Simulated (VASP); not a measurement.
# Sn2PbO3 (P4mm) in VASP: further runs

Sn2PbO3 is run at these levels: PBE; tasks: single point.

Program: VASP 6.6.1. These are calculated values, not measurements. Logs are shortened: lines on timing, memory, paths and dates and some standing lists are left out, and cuts for length are marked.

## 1. The cell of the first run

The structure is tetragonal, space group P4mm (No. 99). Conventional cell: a = 3.921 Å, b = 3.921 Å, c = 15.452 Å, α = 90.00°, β = 90.00°, γ = 90.00°. Within 3.0 Å of Sn (site symmetry 4mm) lie 4 O at 2.30 Å. Sn (site symmetry 4mm) has 4 O at 2.24 Å within 3.0 Å. Sn (site symmetry 4mm) has 4 O at 2.24 Å within 3.0 Å. Within 3.0 Å of Sn (site symmetry 4mm) lie 4 O at 2.24 Å. Pb (site symmetry 4mm) has 4 O at 2.35 Å within 3.1 Å. Pb (site symmetry 4mm) has 4 O at 2.35 Å within 3.1 Å. Within 3.0 Å of O (site symmetry 2mm) lie 2 Sn at 2.24 Å and 2 Pb at 2.35 Å and 4 O at 2.77 Å. Within 3.0 Å of O (site symmetry 2mm) lie 4 Sn at 2.24 to 2.30 Å and 4 O at 2.77 Å.

## 2. Single point, PBE

File INCAR:

```
PREC = Accurate
ENCUT = 520
EDIFF = 1E-7
ISMEAR = 0
SIGMA = 0.1
LREAL = F
LASPH = T
NELM = 60
ALGO = Normal
ISIF = 2
LWAVE = F
LCHARG = F
GGA = PE
NBANDS = 72
```

File KPOINTS:

```
regular mesh
0
Gamma
  4 4 2
```

File POSCAR:

```
Sn2PbO3
1.0
    3.9208892008      0.0000000000      0.0000000000
    0.0000000000      3.9208892008      0.0000000000
    0.0000000000      0.0000000000     15.4524192940
Sn Pb O
4 2 6
Direct
    0.5000000000      0.5000000000      0.4150210462
    0.0000000000      0.0000000000      0.2672633223
    0.0000000000      0.0000000000      0.5863200081
    0.0000000000      0.0000000000      0.9272027851
    0.5000000000      0.5000000000      0.0810361470
    0.5000000000      0.5000000000      0.7400125637
    0.0000000000      0.5000000000     -0.0025903249
    0.0000000000      0.5000000000      0.3376555135
    0.0000000000      0.5000000000      0.6565068752
    0.5000000000      0.0000000000     -0.0025903249
    0.5000000000      0.0000000000      0.3376555135
    0.5000000000      0.0000000000      0.6565068752
```

Potentials or basis: VASP PAW PBE potentials, release 64 (Sn_d, Pb_d, O).

Launch:

```bash
$ cat potpaw_PBE.64/Sn_d/POTCAR potpaw_PBE.64/Pb_d/POTCAR potpaw_PBE.64/O/POTCAR > POTCAR
$ mpirun -np 1 vasp_std > vasp.out
```

OUTCAR:

```text
PREC = Accurate
   ENCUT = 520
   EDIFF = 1E-7
   ISMEAR = 0
   LREAL = F
   LASPH = T
   NELM = 60
   ISIF = 2
   GGA = PE

 ion  position               nearest neighbor table
   1  0.500  0.500  0.415-   8 2.30  11 2.30  11 2.30   8 2.30   2 3.59   2 3.59   2 3.59   2 3.59

   2  0.000  0.000  0.267-   8 2.24  11 2.24   8 2.24  11 2.24   1 3.59   1 3.59   1 3.59   1 3.59

   3  0.000  0.000  0.586-   9 2.24  12 2.24   9 2.24  12 2.24   6 3.65   6 3.65   6 3.65   6 3.65

   4  0.000  0.000  0.927-   7 2.24  10 2.24   7 2.24  10 2.24   5 3.65   5 3.65   5 3.65   5 3.65

   5  0.500  0.500  0.081-   7 2.35  10 2.35  10 2.35   7 2.35   4 3.65   4 3.65   4 3.65   4 3.65

   6  0.500  0.500  0.740-   9 2.35  12 2.35  12 2.35   9 2.35   3 3.65   3 3.65   3 3.65   3 3.65

   7  0.000  0.500  0.997-   4 2.24   4 2.24   5 2.35   5 2.35
   8  0.000  0.500  0.338-   2 2.24   2 2.24   1 2.30   1 2.30
   9  0.000  0.500  0.657-   3 2.24   3 2.24   6 2.35   6 2.35
  10  0.500  0.000  0.997-   4 2.24   4 2.24   5 2.35   5 2.35
  11  0.500  0.000  0.338-   2 2.24   2 2.24   1 2.30   1 2.30
  12  0.500  0.000  0.657-   3 2.24   3 2.24   6 2.35   6 2.35

  LATTYP: Found a simple tetragonal cell.
 ALAT       =     3.9208892008
 C/A-ratio  =     3.9410497218

  Lattice vectors:

 A1 = (   3.9208892008,   0.0000000000,   0.0000000000)
 A2 = (   0.0000000000,   3.9208892008,   0.0000000000)
 A3 = (   0.0000000000,   0.0000000000,  15.4524192940)

Analysis of symmetry for initial positions (statically):
=====================================================================
 Subroutine PRICEL returns:
 Original cell was already a primitive cell.

 Routine SETGRP: Setting up the symmetry group for a
 simple tetragonal supercell.

 Subroutine GETGRP returns: Found  8 space group operations
 (whereof  8 operations were pure point group operations)
 out of a pool of 16 trial point group operations.

The static configuration has the point symmetry C_4v.

Analysis of symmetry for dynamics (positions and initial velocities):
=====================================================================
 Subroutine PRICEL returns:
 Original cell was already a primitive cell.

 Routine SETGRP: Setting up the symmetry group for a
 simple tetragonal supercell.

 Subroutine GETGRP returns: Found  8 space group operations
 (whereof  8 operations were pure point group operations)
 out of a pool of 16 trial point group operations.

The dynamic configuration has the point symmetry C_4v.

 Subroutine INISYM returns: Found  8 space group operations
 (whereof  8 operations are pure point group operations),
 and found     1 'primitive' translations

----------------------------------------------------------------------------------------

                                     Primitive cell

  volume of cell :     237.5558

  direct lattice vectors                    reciprocal lattice vectors
     3.920889201  0.000000000  0.000000000     0.255044187  0.000000000  0.000000000
     0.000000000  3.920889201  0.000000000     0.000000000  0.255044187  0.000000000
     0.000000000  0.000000000 15.452419294     0.000000000  0.000000000  0.064714785

  length of vectors
     3.920889201  3.920889201 15.452419294     0.255044187  0.255044187  0.064714785

  position of ions in fractional coordinates (direct lattice)
     0.500000000  0.500000000  0.415021046
     0.000000000  0.000000000  0.267263322
     0.000000000  0.000000000  0.586320008
     0.000000000  0.000000000  0.927202785
     0.500000000  0.500000000  0.081036147
     0.500000000  0.500000000  0.740012564
     0.000000000  0.500000000  0.997409675
     0.000000000  0.500000000  0.337655514
     0.000000000  0.500000000  0.656506875
     0.500000000  0.000000000  0.997409675
     0.500000000  0.000000000  0.337655514
     0.500000000  0.000000000  0.656506875

  ion indices of the primitive-cell ions
   primitive index   ion index
                 1           1
                 2           2
                 3           3
                 4           4
                 5           5
                 6           6
                 7           7
                 8           8
                 9           9
                10          10
                11          11
                12          12

----------------------------------------------------------------------------------------

 KPOINTS: regular mesh

Automatic generation of k-mesh.
 Grid dimensions read from file:
 generate k-points for:    4    4    2

 Generating k-lattice:

  Cartesian coordinates                     Fractional coordinates (reciprocal lattice)
     0.063761047  0.000000000  0.000000000     0.250000000  0.000000000  0.000000000
     0.000000000  0.063761047  0.000000000     0.000000000  0.250000000  0.000000000
     0.000000000  0.000000000  0.032357393     0.000000000  0.000000000  0.500000000

  Length of vectors
     0.063761047  0.063761047  0.032357393

  Shift w.r.t. Gamma in fractional coordinates (k-lattice)
     0.000000000  0.000000000  0.000000000

 Subroutine IBZKPT returns following result:
 ===========================================

 Found     12 irreducible k-points:

 Following reciprocal coordinates:
            Coordinates               Weight
  0.000000  0.000000  0.000000      1.000000
  0.250000  0.000000  0.000000      4.000000
  0.500000  0.000000  0.000000      2.000000
  0.250000  0.250000  0.000000      4.000000
  0.500000  0.250000  0.000000      4.000000
  0.500000  0.500000  0.000000      1.000000
  0.000000  0.000000  0.500000      1.000000
  0.250000  0.000000  0.500000      4.000000
  0.500000  0.000000  0.500000      2.000000
  0.250000  0.250000  0.500000      4.000000
  0.500000  0.250000  0.500000      4.000000
  0.500000  0.500000  0.500000      1.000000
   k-points           NKPTS =     12   k-points in BZ     NKDIM =     12   number of bands    NBANDS=     72
   number of dos      NEDOS =    301   number of ions     NIONS =     12
   total plane-waves  NPLWV = 108000
   dimension x,y,z NGX =    30 NGY =   30 NGZ =  120
   dimension x,y,z NGXF=    60 NGYF=   60 NGZF=  240
   ions per type =               4   2   6
   NGX,Y,Z   is equivalent  to a cutoff of  12.72, 12.72, 12.91 a.u.
   NGXF,Y,Z  is equivalent  to a cutoff of  25.44, 25.44, 25.82 a.u.
 SYSTEM =  unknown system
   PREC   = accura    normal or accurate (medium, high low for compatibility)
   ISTART =      0    job   : 0-new  1-cont  2-samecut
   ICHARG =      2    charge: 1-file 2-atom 10-const
   ISPIN  =      1    spin polarized calculation?
   LNONCOLLINEAR =      F non collinear calculations
   LSORBIT =      F    spin-orbit coupling
   LASPH  =      T    aspherical Exc in radial PAW
   ENCUT  =  520.0 eV  38.22 Ry    6.18 a.u.   7.29  7.29 28.73*2*pi/ulx,y,z
   NELM   =     60;   NELMIN=  2; NELMDL= -5     # of ELM steps
   EDIFF  = 0.1E-06   stopping-criterion for ELM
   LREAL  =      F    real-space projection
   EDIFFG = 0.1E-05   stopping-criterion for IOM
   NSW    =      0    number of steps for IOM
   IBRION =     -1    ionic relax: 0-MD 1-quasi-New 2-CG
   NFREE  =      0    steps in history (QN), initial steepest desc. (CG)
   ISIF   =      2    stress and relaxation
   ISYM   =      2    0-nonsym 1-usesym 2-fastsym
   POTIM  = 0.5000    time-step for ionic-motion
   TEBEG  =    0.0;   TEEND  =   0.0 temperature during run
   PSTRESS=    0.0 pullay stress
   NELECT =     120.0000    total number of electrons
   NUPDOWN=      -1.0000    fix difference up-down
   EMIN   =  10.00;   EMAX   =-10.00  energy-range for DOS
   EFERMI =   0.00;   METHOD = LEGACY
   ISMEAR =     0;   SIGMA  =   0.10  broadening in eV -4-tet -1-fermi 0-gaus
   EFERMI_NEDOS =   21; number of points for ismear=-14 and -15
   IALGO  =     38    algorithm
   IMIX   =      4    mixing-type and parameters
     AMIX     =   0.40;   BMIX     =  1.00
     AMIX_MAG =   1.60;   BMIX_MAG =  1.00
  volume/ion in A,a.u.               =      19.80       133.59
  Fermi-wavevector in a.u.,A,eV,Ry     =   1.303807  2.463838 23.128723  1.699913
  Thomas-Fermi vector in A             =   2.434785
   LORBIT       =      0    0 simple, 1 ext, 2 COOP (PROOUT), +10 PAW based schemes
   GGA     = PE    functional components
   LHFCALC =     F    Hartree Fock is set to
   AEXX    =    0.0000 exact exchange contribution
   IVDW    =     0    specifies the selected vdW correction
   LEPSILON=     F    determine dielectric tensor
   LRPA    =     F    only Hartree local field effects (RPA)
 non-spin polarized calculation
 Gauss-broadening in eV      SIGMA  =   0.10
  energy-cutoff  :      520.00
  volume of cell :      237.56
 maximum number of plane-waves:      6424
 NGX is ok and might be reduce to    30

 number of electron     119.9999971 magnetization

 Free energy of the ion-electron system (eV)
  ---------------------------------------------------
  ext. energy  EPLUGINS =         0.00000000
  ---------------------------------------------------
  free energy    TOTEN  =       -66.96020599 eV

  energy without entropy =      -66.96020599  energy(sigma->0) =      -66.96020599

 E-fermi :   5.9208     XC(G=0):  -9.6736

 val. band max:        5.5218067637   @ k =   0.0000   0.0000   0.0000
 cond. band min:       6.3274592153   @ k =   0.5000   0.5000   0.0000
 fundamental gap:      0.8056524517
 Fermi energy:         5.9207943576

 k-point     1 :       0.0000    0.0000    0.0000
  band No.  band energies     occupation
      1     -16.1218      2.00000
      2     -15.7985      2.00000
      3     -15.7985      2.00000
      4     -15.7863      2.00000
      5     -15.7753      2.00000
      6     -15.7290      2.00000
[... 64 lines left out ...]
     71      10.6740      0.00000
     72      10.6740      0.00000
[... 823 lines left out ...]
     71      10.5916      0.00000
     72      10.9007      0.00000

------------------------ aborting loop because EDIFF is reached ----------------------------------------

  FORCE on cell =-STRESS in cart. coord.  units (eV):
  Direction    XX          YY          ZZ          XY          YZ          ZX
  --------------------------------------------------------------------------------------
  -------------------------------------------------------------------------------------
  Total        0.3792069      0.3792069      0.7013532      0.0000000      0.0000000     -0.0000000
  in kB        2.5575325      2.5575325      4.7302247      0.0000000      0.0000000     -0.0000000
  external PRESSURE =       3.2817632 kB  Pullay stress =       0.0000000 kB

 VOLUME and BASIS-vectors are now :
 -----------------------------------------------------------------------------
  energy-cutoff  :      520.00
  volume of cell :      237.56
      direct lattice vectors                 reciprocal lattice vectors
     3.920889201  0.000000000  0.000000000     0.255044187  0.000000000  0.000000000
     0.000000000  3.920889201  0.000000000     0.000000000  0.255044187  0.000000000
     0.000000000  0.000000000 15.452419294     0.000000000  0.000000000  0.064714785

 POSITION                                       TOTAL-FORCE (eV/Angst)
 -----------------------------------------------------------------------------------
      1.96044      1.96044      6.41308         0.000000      0.000000      0.062418
      0.00000      0.00000      4.12986        -0.000000     -0.000000     -0.087404
      0.00000      0.00000      9.06006        -0.000000     -0.000000     -0.076385
      0.00000      0.00000     14.32753         0.000000     -0.000000     -0.070149
      1.96044      1.96044      1.25220         0.000000      0.000000      0.048167
      1.96044      1.96044     11.43498         0.000000      0.000000      0.050836
      0.00000      1.96044     15.41239         0.000000     -0.000000      0.010492
      0.00000      1.96044      5.21759         0.000000     -0.000000      0.017365
      0.00000      1.96044     10.14462        -0.000000     -0.000000      0.008401
      1.96044      0.00000     15.41239         0.000000     -0.000000      0.010492
      1.96044      0.00000      5.21759         0.000000     -0.000000      0.017365
      1.96044      0.00000     10.14462         0.000000     -0.000000      0.008401
 -----------------------------------------------------------------------------------
    total drift:                                0.000000     -0.000000     -0.000466

  FREE ENERGIE OF THE ION-ELECTRON SYSTEM (eV)
  ---------------------------------------------------
  free  energy   TOTEN  =       -66.9602059914 eV

  energy  without entropy=      -66.9602059910  energy(sigma->0) =      -66.96020599
```

Run time: 2.3 min. Hardware: 1 thread of AMD EPYC 9R45 (Zen 5), shared host; peak memory 0.38 GiB.

Results:

* Free energy: -66.9602 eV
* Pressure: 0.3 GPa
* Largest force: 0.087 eV/Å
* Band gap on the k mesh: 0.81 eV (least direct gap 1.53 eV)

Forces on the atoms (eV/Å):
```
Sn   0.000  0.000  0.062
Sn   0.000  0.000 -0.087
Sn   0.000  0.000 -0.076
Sn   0.000  0.000 -0.070
Pb   0.000  0.000  0.048
Pb   0.000  0.000  0.051
O    0.000  0.000  0.010
O    0.000  0.000  0.017
O    0.000  0.000  0.008
O    0.000  0.000  0.010
O    0.000  0.000  0.017
O    0.000  0.000  0.008
```

Caveat: spin-orbit coupling is left out, which moves the levels of the heavy elements.

## 3. Single point, PBE

This run uses another cell than the first one, of 20.06 Å³/atom.

File INCAR:

```
  PREC = Accurate
  ENCUT = 520
  EDIFF = 1E-6
  ISMEAR = 0
  SIGMA = 0.02
  LREAL = False
  LASPH = True
  NELM = 100
  ALGO = Normal
  ISIF = 2
  LWAVE = False
  LCHARG = True
  GGA = PE
  LELF = True
  LVHAR = True
  NBANDS = 72
```

File KPOINTS:

```
Automatic mesh
0
Gamma
  8 8 2
```

File POSCAR:

```
Sn2PbO3
1.0
    3.9199135655      0.0000000000      0.0000000000
    0.0000000000      3.9199135655      0.0000000000
    0.0000000000      0.0000000000     15.6629346899
Sn Pb O
4 2 6
Direct
    0.5000000000      0.5000000000      0.4148715942
    0.0000000000      0.0000000000      0.2688529526
    0.0000000000      0.0000000000      0.5863640514
    0.0000000000      0.0000000000      0.9277652148
    0.5000000000      0.5000000000      0.0798818435
    0.5000000000      0.5000000000      0.7383187628
    0.0000000000      0.5000000000      0.9973565487
    0.0000000000      0.5000000000      0.3387338862
    0.0000000000      0.5000000000      0.6558823555
    0.5000000000      0.0000000000      0.9973565487
    0.5000000000      0.0000000000      0.3387338862
    0.5000000000      0.0000000000      0.6558823555
```

Potentials or basis: VASP PAW PBE potentials, release 64 (Sn_d, Pb_d, O).

Launch:

```bash
$ cat potpaw_PBE.64/Sn_d/POTCAR potpaw_PBE.64/Pb_d/POTCAR potpaw_PBE.64/O/POTCAR > POTCAR
$ mpirun -np 1 vasp_std > vasp.out
```

Run time: 12 min. Hardware: 1 thread of Intel Xeon (Emerald Rapids), shared host; peak memory 0.58 GiB.

Results (log left out):

- Free energy: -66.9796 eV
- Pressure: 0.1 GPa
- Largest force: 0.083 eV/Å
- Band gap on the k mesh: 0.85 eV (least direct gap 1.53 eV)

Forces in eV/Å, atoms in the order of the input:
```
Sn   0.000  0.000  0.083
Sn   0.000  0.000 -0.068
Sn   0.000  0.000 -0.062
Sn   0.000  0.000 -0.065
Pb   0.000  0.000  0.046
Pb   0.000  0.000  0.044
O    0.000  0.000  0.010
O    0.000  0.000 -0.007
O    0.000  0.000  0.008
O    0.000  0.000  0.010
O    0.000  0.000 -0.007
O    0.000  0.000  0.008
```

Levels at points of the mesh, in eV from the valence-band top:
| k point | band 57 | band 58 | band 59 | band 60 | band 61 | band 62 | band 63 | band 64 |
| --- | --- | --- | --- | --- | --- | --- | --- | --- |
| (0.00, 0.00, 0.00) | -2.07 | -1.12 | -1.04 | -0.02 | 1.51 | 1.78 | 1.97 | 3.74 |
| (0.50, 0.00, 0.00) | -1.89 | -1.58 | -1.35 | -1.12 | 2.31 | 2.38 | 2.69 | 2.71 |
| (0.50, 0.50, 0.00) | -1.61 | -1.58 | -1.31 | -1.24 | 0.85 | 0.85 | 2.00 | 2.00 |
| (0.00, 0.00, 0.50) | -2.07 | -1.60 | -0.50 | -0.16 | 1.51 | 1.78 | 1.93 | 3.63 |
| (0.50, 0.00, 0.50) | -1.82 | -1.55 | -1.54 | -1.02 | 2.31 | 2.34 | 2.70 | 2.78 |
| (0.50, 0.50, 0.50) | -1.61 | -1.53 | -1.31 | -1.28 | 1.09 | 1.09 | 1.29 | 1.29 |

Caveat: spin-orbit coupling is left out, which moves the levels of the heavy elements. A k mesh can miss the band edges.
